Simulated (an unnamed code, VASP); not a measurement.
**Rh in VASP and in the unnamed code**

```
Rh
1.0
     2.69001    0.00000    0.00000
    -1.34501    2.32962    0.00000
     0.00000    0.00000    4.36206
Rh
2
Direct
  0.66667 0.33333 0.75000
  0.33333 0.66667 0.25000
```

Change from the starting cell: strain -0.015 along x and y, -0.015 along z, atoms carried along.

Alike in both runs: task single point; functional r2SCAN; k mesh 18 × 18 × 12; occupations gaussian, width 0.15 eV; no spin polarisation.

```csv
,VASP,unnamed code
version,VASP 6.6.1,unnamed code
potentials or method,"VASP PAW PBE potentials, release 64 (Rh_pv)","scalar-relativistic, plane waves, PAW"
plane-wave cutoff (eV),520,500
valence electrons in the cell,30,34
```

The unnamed code gave:

```
gap on the k mesh at the Fermi level (eV)                     : none
pressure (GPa)                                                : 2.0
traceless stress, the component that is largest in VASP (GPa) : -1.17
```

Task: Which values does VASP return?

Result: gap on the k mesh at the Fermi level (eV): none; pressure (GPa): 3.3; traceless stress, the component that is largest in VASP (GPa): -1.15.

VASP's potentials were made for PBE, not for r2SCAN. A gap of «none» marks a metal or a gap that the smearing closes. The functional is the same, so the differences come from potentials, cutoffs and numerics. VASP's potentials hold 30 valence electrons a cell and the unnamed code's 34, so a difference there can come from the potentials and not from the codes.

How long it took:

- unnamed code: 25 s of wall time on 1 thread of an Intel Xeon at 2.5 GHz (Skylake/Cascade Lake), started by `dft run input.yaml --threads 1 --pin off --max-ram 2560MiB --backend cpu --events-out ev --progress --plain --runs-dir out`.

Each time is that of a single run on a host shared with other jobs, which can slow it. A run may also have computed things that aren't shown. The unnamed code was a development build. These times show the scale of the cost.
